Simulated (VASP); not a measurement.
# ReBi (rocksalt type) (Fm-3m) in VASP: notebook

The runs below take ReBi (rocksalt type) through relaxation of cell and atoms, single point, with LDA.

Everything below comes from runs of VASP 6.6.1. Logs are shortened: lines on timing, memory, paths and dates and some standing lists are left out, and cuts for length are marked.

## (1) The cell of the first run

Symmetry: Fm-3m, No. 225, cubic system. The conventional cell has a = 5.309 Å, b = 5.309 Å, c = 5.309 Å, α = 90.00°, β = 90.00°, γ = 90.00°. Within 3.5 Å of Re (site symmetry m-3m) lie 6 Bi at 2.65 Å. Bi (site symmetry m-3m) has 6 Re at 2.65 Å within 3.5 Å.

## (2) Relaxation of cell and atoms, LDA, target pressure 22 GPa, at which the enthalpy is minimised

INCAR reads:

```
SYSTEM = ReBi
  PREC = Accurate
  ENCUT = 600
  EDIFF = 1E-7
  ISMEAR = -1
  SIGMA = 0.1
  LREAL = .False.
  LASPH = .True.
  NELM = 120
  ALGO = Normal
  ISIF = 3
  LWAVE = .False.
  LCHARG = .False.
  IBRION = 2
  NSW = 60
  EDIFFG = -0.005
  PSTRESS = 220.0
  GGA_COMPAT = .False.
  NELMIN = 4
```

KPOINTS reads:

```
regular mesh
0
Gamma
  12 12 12
  0 0 0
```

POSCAR reads:

```
ReBi
1.0
    0.0000000000      2.6546990768      2.6546990768
    2.6546990768      0.0000000000      2.6546990768
    2.6546990768      2.6546990768      0.0000000000
Re Bi
1 1
Direct
    0.0000000000      0.0000000000      0.0000000000
    0.5000000000      0.5000000000      0.5000000000
```

Potentials or basis: VASP PAW LDA potentials, release 64 (Re, Bi_d).

Started as:

```sh
$ cat potpaw_LDA.64/Re/POTCAR potpaw_LDA.64/Bi_d/POTCAR > POTCAR
$ mpirun -np 1 vasp_std > vasp.out
```

OUTCAR:

```text
SYSTEM = ReBi
   PREC = Accurate
   ENCUT = 600
   EDIFF = 1E-7
   ISMEAR = -1
   LREAL = .False.
   LASPH = .True.
   NELM = 120
   ISIF = 3
   IBRION = 2
   NSW = 60
   EDIFFG = -0.005
   PSTRESS = 220.0
   NELMIN = 4

 ion  position               nearest neighbor table
   1  0.000  0.000  0.000-   2 2.65   2 2.65   2 2.65   2 2.65   2 2.65   2 2.65
   2  0.500  0.500  0.500-   1 2.65   1 2.65   1 2.65   1 2.65   1 2.65   1 2.65

  LATTYP: Found a face centered cubic cell.
 ALAT       =     5.3093981536

  Lattice vectors:

 A1 = (   0.0000000000,   2.6546990768,   2.6546990768)
 A2 = (   2.6546990768,   0.0000000000,   2.6546990768)
 A3 = (   2.6546990768,   2.6546990768,   0.0000000000)

Analysis of symmetry for initial positions (statically):
=====================================================================
 Subroutine PRICEL returns:
 Original cell was already a primitive cell.

 Routine SETGRP: Setting up the symmetry group for a
 face centered cubic supercell.

 Subroutine GETGRP returns: Found 48 space group operations
 (whereof 48 operations were pure point group operations)
 out of a pool of 48 trial point group operations.

The static configuration has the point symmetry O_h .

Analysis of symmetry for dynamics (positions and initial velocities):
=====================================================================
 Subroutine PRICEL returns:
 Original cell was already a primitive cell.

 Routine SETGRP: Setting up the symmetry group for a
 face centered cubic supercell.

 Subroutine GETGRP returns: Found 48 space group operations
 (whereof 48 operations were pure point group operations)
 out of a pool of 48 trial point group operations.

The dynamic configuration has the point symmetry O_h .

 Subroutine INISYM returns: Found 48 space group operations
 (whereof 48 operations are pure point group operations),
 and found     1 'primitive' translations

----------------------------------------------------------------------------------------

                                     Primitive cell

  volume of cell :      37.4176

  direct lattice vectors                    reciprocal lattice vectors
     0.000000000  2.654699077  2.654699077    -0.188345265  0.188345265  0.188345265
     2.654699077  0.000000000  2.654699077     0.188345265 -0.188345265  0.188345265
     2.654699077  2.654699077  0.000000000     0.188345265  0.188345265 -0.188345265

  length of vectors
     3.754311438  3.754311438  3.754311438     0.326223568  0.326223568  0.326223568

  position of ions in fractional coordinates (direct lattice)
     0.000000000  0.000000000  0.000000000
     0.500000000  0.500000000  0.500000000

  ion indices of the primitive-cell ions
   primitive index   ion index
[... 91 lines left out ...]
   IALGO  =     38    algorithm
   IMIX   =      4    mixing-type and parameters
     AMIX     =   0.40;   BMIX     =  1.00
     AMIX_MAG =   1.60;   BMIX_MAG =  1.00
  volume/ion in A,a.u.               =      18.71       126.25
  Fermi-wavevector in a.u.,A,eV,Ry     =   1.371483  2.591727 25.592091  1.880966
  Thomas-Fermi vector in A             =   2.497176
   LORBIT       =      0    0 simple, 1 ext, 2 COOP (PROOUT), +10 PAW based schemes
   GGA     = CA    functional components
   LHFCALC =     F    Hartree Fock is set to
   AEXX    =    0.0000 exact exchange contribution
   IVDW    =     0    specifies the selected vdW correction
   LEPSILON=     F    determine dielectric tensor
   LRPA    =     F    only Hartree local field effects (RPA)
 conjugate gradient relaxation of ions
 non-spin polarized calculation
  energy-cutoff  :      600.00
  volume of cell :       37.42
 maximum number of plane-waves:      1283
 NGX is ok and might be reduce to    30

--------------------------------------- Ionic step        1  -------------------------------------------

 number of electron      22.0000004 magnetization

 Free energy of the ion-electron system (eV)
  ---------------------------------------------------
  ext. energy  EPLUGINS =         0.00000000
  ---------------------------------------------------
  free energy    TOTEN  =       -14.59141945 eV

  energy without entropy =      -14.49846740  energy(sigma->0) =      -14.54494342

------------------------ aborting loop because EDIFF is reached ----------------------------------------

  FORCE on cell =-STRESS in cart. coord.  units (eV):
  Direction    XX          YY          ZZ          XY          YZ          ZX
  --------------------------------------------------------------------------------------
  -------------------------------------------------------------------------------------
  Total        5.5448908      5.5448908      5.5448908      0.0000000      0.0000000     -0.0000000
  in kB      237.4256769    237.4256769    237.4256769      0.0000000      0.0000000     -0.0000000
  external PRESSURE =      17.4256769 kB  Pullay stress =     220.0000000 kB
[... 25 lines left out ...]
--------------------------------------- Ionic step        2  -------------------------------------------

 number of electron      22.0000004 magnetization

 E-fermi :   9.8520     XC(G=0): -12.5661

 val. band max:        9.8458996545   @ k =  -0.3333   0.0833   0.0000
 cond. band min:       9.8569740052   @ k =   0.5000   0.3333   0.0000
 fundamental gap:      0.0110743507
 Fermi energy:         9.8520357484

 k-point     1 :       0.0000    0.0000    0.0000
  band No.  band energies     occupation
      1     -13.3339      2.00000
      2     -13.3339      2.00000
      3     -13.1849      2.00000
      4     -13.1849      2.00000
      5     -13.1849      2.00000
      6      -4.5276      2.00000
      7       8.1902      2.00000
      8       8.1902      2.00000
      9       8.1902      2.00000
     10       8.9493      1.99976
     11       8.9493      1.99976
     12      11.7581      0.00000
     13      11.7581      0.00000
     14      11.7581      0.00000
[... 452 lines left out ...]
--------------------------------------- Ionic step        3  -------------------------------------------

 number of electron      22.0000005 magnetization

 Free energy of the ion-electron system (eV)
  ---------------------------------------------------
  ext. energy  EPLUGINS =         0.00000000
  ---------------------------------------------------
  free energy    TOTEN  =       -14.62938085 eV

  energy without entropy =      -14.53472911  energy(sigma->0) =      -14.58205498

 E-fermi :  10.1818     XC(G=0): -12.6852

 val. band max:       10.1787769966   @ k =   0.5000   0.3333   0.0000
 cond. band min:      10.1863380884   @ k =  -0.3333   0.0833   0.0000
 fundamental gap:      0.0075610918
 Fermi energy:        10.1817646295

 k-point     1 :       0.0000    0.0000    0.0000
  band No.  band energies     occupation
      1     -13.0740      2.00000
      2     -13.0740      2.00000
      3     -12.9149      2.00000
      4     -12.9149      2.00000
      5     -12.9149      2.00000
      6      -4.3901      2.00000
      7       8.4596      2.00000
      8       8.4596      2.00000
      9       8.4596      2.00000
     10       9.2712      1.99978
     11       9.2712      1.99978
     12      12.1517      0.00000
     13      12.1517      0.00000
     14      12.1517      0.00000
[... 448 lines left out ...]
  energy  without entropy=      -14.5347291063  energy(sigma->0) =      -14.58205498

  enthalpy is  TOTEN    =        -9.4549129698 eV   P V=        5.1744678843

 reached required accuracy - stopping structural energy minimisation
```

Run time: 4.7 min. Hardware: 1 thread of Intel Xeon 8481C, shared host; peak memory 0.2 GiB.

Results:

| Quantity | Value |
| --- | --- |
| Free energy | -14.6294 eV |
| Relaxed volume | 18.84 Å³/atom |
| Relaxed cell | a = 3.763 Å, b = 3.763 Å, c = 3.763 Å, α = 60.00°, β = 60.00°, γ = 60.00° |
| Space group after relaxing (to 0.1 Å) | Fm-3m (No. 225) |
| Energy change on relaxing (the run minimises the enthalpy) | -19.0 meV/atom |
| Ionic steps | 3 |
| Pressure after relaxing | 22.0 GPa |
| Band gap on the k mesh | zero (bands 11 and 12 overlap by 0.34 eV) |

The path:
| step | energy change (eV) | largest force (eV/Å) | pressure (GPa) | volume (Å³) |
| --- | --- | --- | --- | --- |
| 1 | 0.0000 | 0.0000 | 23.74 | 37.42 |
| 2 | -0.1402 | 0.0000 | 16.82 | 38.53 |
| 3 | -0.0380 | 0.0000 | 21.97 | 37.68 |

Final structure:
```yaml
crystal:
  lattice:
    - [0.00000, 2.66098, 2.66098]
    - [2.66098, 0.00000, 2.66098]
    - [2.66098, 2.66098, 0.00000]
  atoms:
    - { symbol: Re, position: [0.00000, 0.00000, 0.00000] }
    - { symbol: Bi, position: [0.50000, 0.50000, 0.50000] }
```

Levels at points of the mesh, in eV from the Fermi level:
```tsv
k point	band 8	band 9	band 10	band 11	band 12	band 13	band 14	band 15
(0.00, 0.00, 0.00)	-1.72	-1.72	-0.91	-0.91	1.97	1.97	1.97	5.75
(0.50, 0.00, 0.00)	-4.30	-4.30	-0.49	-0.49	-0.04	4.25	7.30	7.30
(0.50, 0.50, 0.00)	-3.14	-1.37	-1.37	-0.22	0.27	0.27	0.82	3.76
```

Caveat: the cell is relaxed towards a set pressure, so the run minimises the enthalpy, not the energy; spin-orbit coupling is left out, which moves the levels of the heavy elements.

## (3) Relaxation of cell and atoms, LDA, target pressure 22 GPa, at which the enthalpy is minimised

INCAR reads:

```
ALGO     = Normal         # electronic algorithm
EDIFF    = 1E-7           # SCF threshold, eV
EDIFFG   = -0.005         # ionic threshold
ENCUT    = 600            # plane-wave cutoff, eV
GGA      = CA             # functional
GGA_COMPAT= False        
IBRION   = 2              # ionic algorithm
ISIF     = 3              # what is computed and relaxed
ISMEAR   = -1             # smearing method
LASPH    = True           # aspherical terms in the spheres
LCHARG   = False          # write CHGCAR
LREAL    = False          # projectors in reciprocal space
LWAVE    = False          # write WAVECAR
NELM     = 120            # most SCF steps
NELMIN   = 4            
NSW      = 32             # ionic steps
PREC     = Accurate       # precision mode
PSTRESS  = 220.0        
SIGMA    = 0.1            # smearing width, eV
```

KPOINTS reads:

```
k-points
0
Gamma
  12 12 12
```

POSCAR reads:

```
ReBi
1.0
    0.0000000000      2.6560548757      2.6560548757
    2.6560548757      0.0000000000      2.6560548757
    2.6560548757      2.6560548757      0.0000000000
Re Bi
1 1
Direct
    0.0000000000      0.0000000000      0.0000000000
    0.5000000000      0.5000000000      0.5000000000
```

Potentials or basis: VASP PAW LDA potentials, release 64 (Re, Bi_d).

Started as:

```sh
$ cat potpaw_LDA.64/Re/POTCAR potpaw_LDA.64/Bi_d/POTCAR > POTCAR
$ mpirun -np 1 vasp_std > vasp.out
```

OUTCAR:

```text
EDIFF = 1E-7
   EDIFFG = -0.005
   ENCUT = 600
   GGA = CA
   IBRION = 2
   ISIF = 3
   ISMEAR = -1
   LASPH = True
   LREAL = False
   NELM = 120
   NELMIN = 4
   NSW = 32
   PREC = Accurate
   PSTRESS = 220.0

 ion  position               nearest neighbor table
   1  0.000  0.000  0.000-   2 2.66   2 2.66   2 2.66   2 2.66   2 2.66   2 2.66
   2  0.500  0.500  0.500-   1 2.66   1 2.66   1 2.66   1 2.66   1 2.66   1 2.66

  LATTYP: Found a face centered cubic cell.
 ALAT       =     5.3121097514

  Lattice vectors:

 A1 = (   0.0000000000,   2.6560548757,   2.6560548757)
 A2 = (   2.6560548757,   0.0000000000,   2.6560548757)
 A3 = (   2.6560548757,   2.6560548757,   0.0000000000)

Analysis of symmetry for initial positions (statically):
=====================================================================
 Subroutine PRICEL returns:
 Original cell was already a primitive cell.

 Routine SETGRP: Setting up the symmetry group for a
 face centered cubic supercell.

 Subroutine GETGRP returns: Found 48 space group operations
 (whereof 48 operations were pure point group operations)
 out of a pool of 48 trial point group operations.

The static configuration has the point symmetry O_h .

Analysis of symmetry for dynamics (positions and initial velocities):
=====================================================================
 Subroutine PRICEL returns:
 Original cell was already a primitive cell.

 Routine SETGRP: Setting up the symmetry group for a
 face centered cubic supercell.

 Subroutine GETGRP returns: Found 48 space group operations
 (whereof 48 operations were pure point group operations)
 out of a pool of 48 trial point group operations.

The dynamic configuration has the point symmetry O_h .

 Subroutine INISYM returns: Found 48 space group operations
 (whereof 48 operations are pure point group operations),
 and found     1 'primitive' translations

[... 125 lines left out ...]
 conjugate gradient relaxation of ions
 non-spin polarized calculation
  energy-cutoff  :      600.00
  volume of cell :       37.47
 maximum number of plane-waves:      1283
   NGX = 15   NGY = 15   NGZ = 15

--------------------------------------- Ionic step        1  -------------------------------------------

 number of electron      22.0000004 magnetization

 Free energy of the ion-electron system (eV)
  ---------------------------------------------------
  ext. energy  EPLUGINS =         0.00000000
  ---------------------------------------------------
  free energy    TOTEN  =       -14.59986248 eV

  energy without entropy =      -14.50654613  energy(sigma->0) =      -14.55320430

------------------------ aborting loop because EDIFF is reached ----------------------------------------

  FORCE on cell =-STRESS in cart. coord.  units (eV):
  Direction    XX          YY          ZZ          XY          YZ          ZX
  --------------------------------------------------------------------------------------
  -------------------------------------------------------------------------------------
  Total        5.4635382      5.4635382      5.4635382      0.0000000      0.0000000     -0.0000000
  in kB      233.5841855    233.5841855    233.5841855      0.0000000      0.0000000     -0.0000000
  external PRESSURE =      13.5841855 kB  Pullay stress =     220.0000000 kB
[... 25 lines left out ...]
--------------------------------------- Ionic step        2  -------------------------------------------

 number of electron      22.0000005 magnetization

 E-fermi :   9.9238     XC(G=0): -12.5921

 val. band max:        9.9198620215   @ k =  -0.3333   0.0833   0.0000
 cond. band min:       9.9270005394   @ k =   0.5000   0.3333   0.0000
 fundamental gap:      0.0071385179
 Fermi energy:         9.9237551095

 k-point     1 :       0.0000    0.0000    0.0000
  band No.  band energies     occupation
      1     -13.2773      2.00000
      2     -13.2773      2.00000
      3     -13.1261      2.00000
      4     -13.1261      2.00000
      5     -13.1261      2.00000
      6      -4.4977      2.00000
      7       8.2488      2.00000
      8       8.2488      2.00000
      9       8.2488      2.00000
     10       9.0192      1.99976
     11       9.0192      1.99976
     12      11.8436      0.00000
     13      11.8436      0.00000
     14      11.8436      0.00000
[... 452 lines left out ...]
--------------------------------------- Ionic step        3  -------------------------------------------

 number of electron      22.0000005 magnetization

 Free energy of the ion-electron system (eV)
  ---------------------------------------------------
  ext. energy  EPLUGINS =         0.00000000
  ---------------------------------------------------
  free energy    TOTEN  =       -14.62927211 eV

  energy without entropy =      -14.53462712  energy(sigma->0) =      -14.58194961

 E-fermi :  10.1821     XC(G=0): -12.6853

 val. band max:       10.1791422907   @ k =   0.5000   0.3333   0.0000
 cond. band min:      10.1867362038   @ k =  -0.3333   0.0833   0.0000
 fundamental gap:      0.0075939131
 Fermi energy:        10.1821435535

 k-point     1 :       0.0000    0.0000    0.0000
  band No.  band energies     occupation
      1     -13.0740      2.00000
      2     -13.0740      2.00000
      3     -12.9150      2.00000
      4     -12.9150      2.00000
      5     -12.9150      2.00000
      6      -4.3899      2.00000
      7       8.4599      2.00000
      8       8.4599      2.00000
      9       8.4599      2.00000
     10       9.2716      1.99978
     11       9.2716      1.99978
     12      12.1522      0.00000
     13      12.1522      0.00000
     14      12.1522      0.00000
[... 448 lines left out ...]
  energy  without entropy=      -14.5346271220  energy(sigma->0) =      -14.58194961

  enthalpy is  TOTEN    =        -9.4549268820 eV   P V=        5.1743452234

 reached required accuracy - stopping structural energy minimisation
```

It took 2.1 min on 1 thread of Intel Xeon 8481C, shared host; peak memory 0.2 GiB.

Results:

```
Free energy                                                : -14.6293 eV
Relaxed volume                                             : 18.84 Å³/atom
Relaxed cell                                               : a = 3.763 Å, b = 3.763 Å, c = 3.763 Å, α = 60.00°, β = 60.00°, γ = 60.00°
Space group after relaxing (to 0.1 Å)                      : Fm-3m (No. 225)
Energy change on relaxing (the run minimises the enthalpy) : -14.7 meV/atom
Ionic steps                                                : 3
Pressure after relaxing                                    : 22.0 GPa
Band gap on the k mesh                                     : zero (bands 11 and 12 overlap by 0.34 eV)
```

Step by step:
| step | energy change (eV) | largest force (eV/Å) | pressure (GPa) | volume (Å³) |
| --- | --- | --- | --- | --- |
| 1 | 0.0000 | 0.0000 | 23.36 | 37.47 |
| 2 | -0.1115 | 0.0000 | 17.91 | 38.34 |
| 3 | -0.0294 | 0.0000 | 21.99 | 37.68 |

Final structure:
```
Re Bi
1.0
     0.00000    2.66096    2.66096
     2.66096    0.00000    2.66096
     2.66096    2.66096    0.00000
Re Bi
1 1
Direct
  0.00000 0.00000 0.00000
  0.50000 0.50000 0.50000
```

Caveat: the cell is relaxed towards a set pressure, so the run minimises the enthalpy, not the energy; spin-orbit coupling is left out, which moves the levels of the heavy elements.

## (4) Single point, LDA

INCAR reads:

```
PREC = Accurate
ENCUT = 600
EDIFF = 1E-6
ISMEAR = -1
SIGMA = 0.1
LREAL = False
LASPH = True
NELM = 120
ALGO = Normal
ISIF = 2
LWAVE = False
LCHARG = False
NBANDS = 18
GGA_COMPAT = False
```

KPOINTS reads:

```
regular mesh
0
Gamma
  12 12 12
```

POSCAR is that of step 3.

Started as:

```sh
$ cat potpaw_LDA.64/Re/POTCAR potpaw_LDA.64/Bi_d/POTCAR > POTCAR
$ mpirun -np 1 vasp_std > vasp.out
```

Wall time 32 s (1 thread of Intel Xeon 8481C, shared host); peak memory 0.2 GiB.

Results (log left out):

```
Free energy            : -14.5999 eV
Pressure               : 23.4 GPa
Band gap on the k mesh : zero (bands 11 and 12 overlap by 0.34 eV)
```

Levels at points of the mesh, in eV from the Fermi level:
```csv
k point,band 9,band 10,band 11,band 12,band 13,band 14
"(0.00, 0.00, 0.00)",-1.74,-0.91,-0.91,1.99,1.99,1.99
"(0.50, 0.00, 0.00)",-4.33,-0.50,-0.50,-0.04,4.26,7.33
"(0.50, 0.50, 0.00)",-1.38,-1.38,-0.22,0.27,0.27,0.84
```

Caveat: the cell stands under pressure; spin-orbit coupling is left out, which moves the levels of the heavy elements.

## (5) The runs side by side

| task | cell | gap on the mesh (eV) | pressure (GPa) |
| --- | --- | --- | --- |
| relaxation of cell and atoms | relaxed to 22 GPa from a = 3.754 Å, angles 60.0°, 2 atoms | none | 22.0 |
| relaxation of cell and atoms | relaxed to 22 GPa from a = 3.756 Å, angles 60.0°, 2 atoms | none | 22.0 |
| single point | a = 3.756 Å, angles 60.0°, 2 atoms | none | 23.4 |

Alike in all rows: level LDA; potentials or basis VASP PAW LDA potentials, release 64 (Re, Bi_d); no spin polarisation; k mesh 12 × 12 × 12; cutoff (eV) 600; smearing fermi-dirac 0.1 eV.

Caveats: spin-orbit coupling is left out, which moves the levels of the heavy elements; the cell is relaxed towards a set pressure, so the run minimises the enthalpy, not the energy (at least some runs); the cell stands under pressure (at least some runs).

Absolute energies hang on the potentials; compare differences alone.
